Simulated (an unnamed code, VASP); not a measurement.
## One calculation of TiO2, two programs

```xyz
6
Lattice="-1.9016 1.8997 4.7430 1.9016 -1.8997 4.7430 1.9016 1.8997 -4.7430" Properties=species:S:1:pos:R:3 pbc="T T T"
Ti    0.0000    0.0000   -0.0009
Ti    0.0000    1.8997    2.3724
O     0.0000    0.0000    1.9782
O     0.0000    1.8997    4.3497
O     0.0000    1.8997    0.3933
O     0.0000    0.0000    7.5079
```

Alike in both runs: functional r2SCAN; k mesh 7 × 7 × 7; no spin polarisation.

The unnamed code relaxed the structure, and its values are those at the end. VASP's run is a single point on that final structure, the one shown.

|  | VASP | unnamed code |
| --- | --- | --- |
| version | VASP 6.6.1 | unnamed code |
| potentials or method | VASP PAW PBE potentials, release 64 (Ti_sv, O) | scalar-relativistic, plane waves, PAW |
| plane-wave cutoff (eV) | 520 | 500 |
| occupations | gaussian, width 0.01 eV | fixed |
| valence electrons in the cell | 48 | 48 |

|  | VASP | unnamed code | unnamed code less VASP |
| --- | --- | --- | --- |
| pressure (GPa) | 0.2 | -1.0 | -1.21 |
| rms of the force components (eV/Å) | 0.015 | 0.001 | -0.0139 |

VASP's potentials were made for PBE, not for r2SCAN. The unnamed code's warnings: stress scf threshold loose.

How long it took:

- unnamed code: 17 s of wall time on 8 threads of an Arm Neoverse N1, started by `dft run input.yaml --threads 8 --pin off --max-ram 16384MiB --backend cpu --events-out ev --progress --plain --runs-dir out`.

Each run was timed once on a host shared with other jobs, which can slow it. The unnamed code's time covers its whole relaxation, of 4 steps. The unnamed code was a development build.
